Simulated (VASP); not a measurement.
# WS2 in VASP: single point with PBEsol+D4

Aim: the single point of WS2 with PBEsol+D4.

Program: VASP 6.6.1. These are calculated values, not measurements. Logs are shortened: lines on timing, memory, paths and dates and some standing lists are left out, and cuts for length are marked.

## Step 1: The cell of the first run

The cell holds a slab with vacuum, 3 atoms: a = 3.131 Å, b = 3.131 Å, c = 25.015 Å, α = 90.00°, β = 90.00°, γ = 120.00°.

## Step 2: Single point, PBEsol+D4

File INCAR:

```
SYSTEM = WS2
PREC = Accurate ; ENCUT = 400
EDIFF = 1E-6 ; ISMEAR = 0
SIGMA = 0.04 ; LREAL = .False.
LASPH = .True. ; NELM = 120
ALGO = Normal ; ISIF = 2
LWAVE = .False. ; LCHARG = .False.
LDIPOL = .True. ; IDIPOL = 3
DIPOL = 0.5 0.5 0.645 ; GGA = PS
IVDW = 13 ; NBANDS = 20
GGA_COMPAT = .False. ; NELMDL = -8
```

File KPOINTS:

```
regular mesh
0
Gamma
  12 12 1
  0 0 0
```

File POSCAR:

```
WS2
1.0
    3.1307378103      0.0000000000      0.0000000000
   -1.5653689052      2.7112984763      0.0000000000
    0.0000000000      0.0000000000     25.0152403944
S W
2 1
Direct
    0.6666666667      0.3333333333      0.5807983865
    0.6666666667      0.3333333333      0.7077823420
    0.0000000000      1.0000000000      0.6451848823
```

Potentials or basis: VASP PAW PBE potentials, release 64 (S, W_sv).

Command:

```bash
cat potpaw_PBE.64/S/POTCAR potpaw_PBE.64/W_sv/POTCAR > POTCAR
mpirun -np 1 vasp_std > vasp.out
```

OUTCAR:

```text
SYSTEM = WS2
   PREC = Accurate
   ENCUT = 400
   EDIFF = 1E-6
   ISMEAR = 0
   LREAL = .False.
   LASPH = .True.
   NELM = 120
   ISIF = 2
   GGA = PS
   IVDW = 13
   NELMDL = -8

 ion  position               nearest neighbor table
   1  0.667  0.333  0.581-   3 2.42   3 2.42   3 2.42
   2  0.667  0.333  0.708-   3 2.39   3 2.39   3 2.39
   3  0.000  0.000  0.645-   2 2.39   2 2.39   2 2.39   1 2.42   1 2.42   1 2.42

  LATTYP: Found a hexagonal cell.
 ALAT       =     3.1307378103
 C/A-ratio  =     7.9902061144

  Lattice vectors:

 A1 = (   3.1307378103,   0.0000000000,   0.0000000000)
 A2 = (  -1.5653689052,   2.7112984763,   0.0000000000)
 A3 = (   0.0000000000,   0.0000000000,  25.0152403944)

Analysis of symmetry for initial positions (statically):
=====================================================================
 Subroutine PRICEL returns:
 Original cell was already a primitive cell.

 Routine SETGRP: Setting up the symmetry group for a
 hexagonal supercell.

 Subroutine GETGRP returns: Found  6 space group operations
 (whereof  6 operations were pure point group operations)
 out of a pool of 24 trial point group operations.

The static configuration has the point symmetry C_3v.

Analysis of symmetry for dynamics (positions and initial velocities):
=====================================================================
 Subroutine PRICEL returns:
 Original cell was already a primitive cell.

 Routine SETGRP: Setting up the symmetry group for a
 hexagonal supercell.

 Subroutine GETGRP returns: Found  6 space group operations
 (whereof  6 operations were pure point group operations)
 out of a pool of 24 trial point group operations.

The dynamic configuration has the point symmetry C_3v.

 Subroutine INISYM returns: Found  6 space group operations
 (whereof  6 operations are pure point group operations),
 and found     1 'primitive' translations

----------------------------------------------------------------------------------------

                                     Primitive cell

  volume of cell :     212.3385

  direct lattice vectors                    reciprocal lattice vectors
     3.130737810  0.000000000  0.000000000     0.319413525  0.184413485  0.000000000
    -1.565368905  2.711298476  0.000000000     0.000000000  0.368826969  0.000000000
     0.000000000  0.000000000 25.015240394     0.000000000  0.000000000  0.039975630

  length of vectors
     3.130737810  3.130737810 25.015240394     0.368826969  0.368826969  0.039975630

  position of ions in fractional coordinates (direct lattice)
     0.666666667  0.333333333  0.580798386
     0.666666667  0.333333333  0.707782342
     0.000000000  0.000000000  0.645184882

  ion indices of the primitive-cell ions
   primitive index   ion index
                 1           1
                 2           2
                 3           3

----------------------------------------------------------------------------------------

 KPOINTS: regular mesh

Automatic generation of k-mesh.
 Grid dimensions read from file:
 generate k-points for:   12   12    1

 Generating k-lattice:

  Cartesian coordinates                     Fractional coordinates (reciprocal lattice)
     0.026617794  0.015367790  0.000000000     0.083333333  0.000000000  0.000000000
     0.000000000  0.030735581  0.000000000     0.000000000  0.083333333  0.000000000
     0.000000000  0.000000000  0.039975630     0.000000000  0.000000000  1.000000000

  Length of vectors
     0.030735581  0.030735581  0.039975630

  Shift w.r.t. Gamma in fractional coordinates (k-lattice)
     0.000000000  0.000000000  0.000000000

 Subroutine IBZKPT returns following result:
 ===========================================

 Found     19 irreducible k-points:

 Following reciprocal coordinates:
            Coordinates               Weight
  0.000000  0.000000  0.000000      1.000000
  0.083333  0.000000  0.000000      6.000000
  0.166667  0.000000  0.000000      6.000000
  0.250000 -0.000000  0.000000      6.000000
  0.333333 -0.000000  0.000000      6.000000
  0.416667  0.000000  0.000000      6.000000
[... 11 lines left out ...]
  0.333333  0.250000  0.000000     12.000000
  0.333333  0.333333  0.000000      2.000000
   k-points           NKPTS =     19   k-points in BZ     NKDIM =     19   number of bands    NBANDS=     20
   number of dos      NEDOS =    301   number of ions     NIONS =      3
   total plane-waves  NPLWV =  67200
   dimension x,y,z NGX =    20 NGY =   20 NGZ =  168
   dimension x,y,z NGXF=    40 NGYF=   40 NGZF=  336
   ions per type =               2   1
   NGX,Y,Z   is equivalent  to a cutoff of  10.62, 10.62, 11.16 a.u.
   NGXF,Y,Z  is equivalent  to a cutoff of  21.24, 21.24, 22.33 a.u.
 SYSTEM =  WS2
   PREC   = accura    normal or accurate (medium, high low for compatibility)
   ISTART =      0    job   : 0-new  1-cont  2-samecut
   ICHARG =      2    charge: 1-file 2-atom 10-const
   ISPIN  =      1    spin polarized calculation?
   LNONCOLLINEAR =      F non collinear calculations
   LSORBIT =      F    spin-orbit coupling
   LASPH  =      T    aspherical Exc in radial PAW
   ENCUT  =  400.0 eV  29.40 Ry    5.42 a.u.   5.11  5.11 40.79*2*pi/ulx,y,z
   NELM   =    120;   NELMIN=  2; NELMDL= -8     # of ELM steps
   EDIFF  = 0.1E-05   stopping-criterion for ELM
   LREAL  =      F    real-space projection
   EDIFFG = 0.1E-04   stopping-criterion for IOM
   NSW    =      0    number of steps for IOM
   IBRION =     -1    ionic relax: 0-MD 1-quasi-New 2-CG
   NFREE  =      0    steps in history (QN), initial steepest desc. (CG)
   ISIF   =      2    stress and relaxation
   ISYM   =      2    0-nonsym 1-usesym 2-fastsym
   POTIM  = 0.5000    time-step for ionic-motion
   TEBEG  =    0.0;   TEEND  =   0.0 temperature during run
   PSTRESS=    0.0 pullay stress
   NELECT =      26.0000    total number of electrons
   NUPDOWN=      -1.0000    fix difference up-down
   EMIN   =  10.00;   EMAX   =-10.00  energy-range for DOS
   EFERMI =   0.00;   METHOD = LEGACY
   ISMEAR =     0;   SIGMA  =   0.04  broadening in eV -4-tet -1-fermi 0-gaus
   EFERMI_NEDOS =   21; number of points for ismear=-14 and -15
   IALGO  =     38    algorithm
   IMIX   =      4    mixing-type and parameters
     AMIX     =   0.40;   BMIX     =  1.00
     AMIX_MAG =   1.60;   BMIX_MAG =  1.00
  volume/ion in A,a.u.               =      70.78       477.64
  Fermi-wavevector in a.u.,A,eV,Ry     =   0.812936  1.536226  8.991614  0.660865
  Thomas-Fermi vector in A             =   1.922570
   LORBIT       =      0    0 simple, 1 ext, 2 COOP (PROOUT), +10 PAW based schemes
   GGA     = PS    functional components
   LHFCALC =     F    Hartree Fock is set to
   AEXX    =    0.0000 exact exchange contribution
   IVDW    =    13    specifies the selected vdW correction
   LEPSILON=     F    determine dielectric tensor
   LRPA    =     F    only Hartree local field effects (RPA)
 non-spin polarized calculation
 Gauss-broadening in eV      SIGMA  =   0.04
  energy-cutoff  :      400.00
  volume of cell :      212.34
 maximum number of plane-waves:      3883
   NGX = 11   NGY = 11   NGZ = 81

 dipolmoment           0.000000      0.000000     -0.001241 electrons x Angstroem

 number of electron      26.0000007 magnetization

 dipolmoment           0.000000      0.000000      0.001093 electrons x Angstroem

 Free energy of the ion-electron system (eV)
  ---------------------------------------------------
  ext. energy  EPLUGINS =         0.00000000
  ---------------------------------------------------
  free energy    TOTEN  =       -25.23241280 eV

  energy without entropy =      -25.23241280  energy(sigma->0) =      -25.23241280

 E-fermi :  -2.1246     XC(G=0):  -3.1635

 val. band max:       -2.5499858942   @ k =   0.3333   0.3333   0.0000
 cond. band min:      -0.6252517559   @ k =   0.1667   0.1667   0.0000
 fundamental gap:      1.9247341384
 Fermi energy:        -2.1246212418

 k-point     1 :       0.0000    0.0000    0.0000
  band No.  band energies     occupation
      1     -76.4675      2.00000
      2     -40.7494      2.00000
      3     -40.5328      2.00000
      4     -40.5328      2.00000
      5     -17.4385      2.00000
      6     -15.8129      2.00000
[... 12 lines left out ...]
     19       2.8256      0.00000
     20       3.1119      0.00000

 k-point     2 :       0.0833    0.0000    0.0000
  band No.  band energies     occupation
      1     -76.4660      2.00000
      2     -40.7445      2.00000
      3     -40.5600      2.00000
      4     -40.5391      2.00000
      5     -17.3161      2.00000
      6     -15.7649      2.00000
[... 12 lines left out ...]
     19       2.9697      0.00000
     20       3.3691      0.00000

 k-point     3 :       0.1667    0.0000    0.0000
  band No.  band energies     occupation
      1     -76.4621      2.00000
      2     -40.7311      2.00000
      3     -40.6338      2.00000
      4     -40.5563      2.00000
      5     -16.9668      2.00000
      6     -15.6282      2.00000
[... 12 lines left out ...]
     19       3.3865      0.00000
     20       3.8380      0.00000

 k-point     4 :       0.2500   -0.0000    0.0000
  band No.  band energies     occupation
      1     -76.4568      2.00000
      2     -40.7332      2.00000
      3     -40.7126      2.00000
      4     -40.5796      2.00000
      5     -16.4451      2.00000
      6     -15.4257      2.00000
[... 314 lines left out ...]
 k-point    18 :       0.3333    0.2500    0.0000
  band No.  band energies     occupation
      1     -76.4442      2.00000
      2     -40.8589      2.00000
      3     -40.7412      2.00000
      4     -40.6690      2.00000
      5     -14.9054      2.00000
      6     -14.7708      2.00000
[... 12 lines left out ...]
     19       5.2690      0.00000
     20       6.6205      0.00000

 k-point    19 :       0.3333    0.3333    0.0000
  band No.  band energies     occupation
      1     -76.4435      2.00000
      2     -40.8267      2.00000
      3     -40.7899      2.00000
      4     -40.6666      2.00000
      5     -14.8210      2.00000
      6     -14.7007      2.00000
[... 12 lines left out ...]
     19       4.6876      0.00000
     20       6.8026      0.00000

------------------------ aborting loop because EDIFF is reached ----------------------------------------

 vacuum level on the upper side and lower side of the slab       (xc-potential included)         0.004        -0.020

  DFT-D4 for vdW energy calculation

  Edisp (eV):   -0.52366

  FORCE on cell =-STRESS in cart. coord.  units (eV):
  Direction    XX          YY          ZZ          XY          YZ          ZX
  --------------------------------------------------------------------------------------
  -------------------------------------------------------------------------------------
  Total      -0.36070    -0.36070    -1.09255     0.00000    -0.00000     0.00000
  in kB      -2.72160    -2.72160    -8.24372     0.00000    -0.00000     0.00000
  external pressure =       -4.56 kB  Pullay stress =        0.00 kB

 VOLUME and BASIS-vectors are now :
 -----------------------------------------------------------------------------
  energy-cutoff  :      400.00
  volume of cell :      212.34
      direct lattice vectors                 reciprocal lattice vectors
     3.130737810  0.000000000  0.000000000     0.319413525  0.184413485  0.000000000
    -1.565368905  2.711298476  0.000000000     0.000000000  0.368826969  0.000000000
     0.000000000  0.000000000 25.015240394     0.000000000  0.000000000  0.039975630

 POSITION                                       TOTAL-FORCE (eV/Angst)
 -----------------------------------------------------------------------------------
      1.56537      0.90377     14.52881        -0.000000      0.000000      0.699359
      1.56537      0.90377     17.70535        -0.000000      0.000000      0.032965
      0.00000      0.00000     16.13945         0.000000     -0.000000     -0.732324
 -----------------------------------------------------------------------------------
    total drift:                                0.000000     -0.000000     -0.000467

  FREE ENERGIE OF THE ION-ELECTRON SYSTEM (eV)
  ---------------------------------------------------
  free  energy   TOTEN  =       -25.7560729193 eV

  energy  without entropy=      -25.7560729193  energy(sigma->0) =      -25.75607292

 vacuum level on the upper side and lower side of the slab         3.117         3.093
```

Run time: 2.4 min. Hardware: 1 thread of Intel Xeon 8259CL, shared host; peak memory 0.25 GiB.

Results:

```yaml
Free_energy: -25.7561 eV
Largest_force: 0.732 eV/Å
Band_gap_on_the_k_mesh: 1.92 eV (least direct gap 2.05 eV)
Dispersion_energy_per_atom: -0.175 eV
```

Forces in eV/Å, atoms in the order of the input:
```
S    0.000  0.000  0.699
S    0.000  0.000  0.033
W    0.000  0.000 -0.732
```

Levels at points of the mesh, in eV from the valence-band top:
```tsv
k point	band 10	band 11	band 12	band 13	band 14	band 15	band 16	band 17
(0.00, 0.00, 0.00)	-2.31	-1.46	-1.46	-0.26	2.97	2.97	3.17	3.17
(0.50, 0.00, 0.00)	-3.36	-2.29	-1.10	-0.99	3.09	3.42	4.04	4.79
```

Caveat: the PAW data sets were made with another functional, which shifts forces and pressure a little; spin-orbit coupling is left out, which moves the levels of the heavy elements.
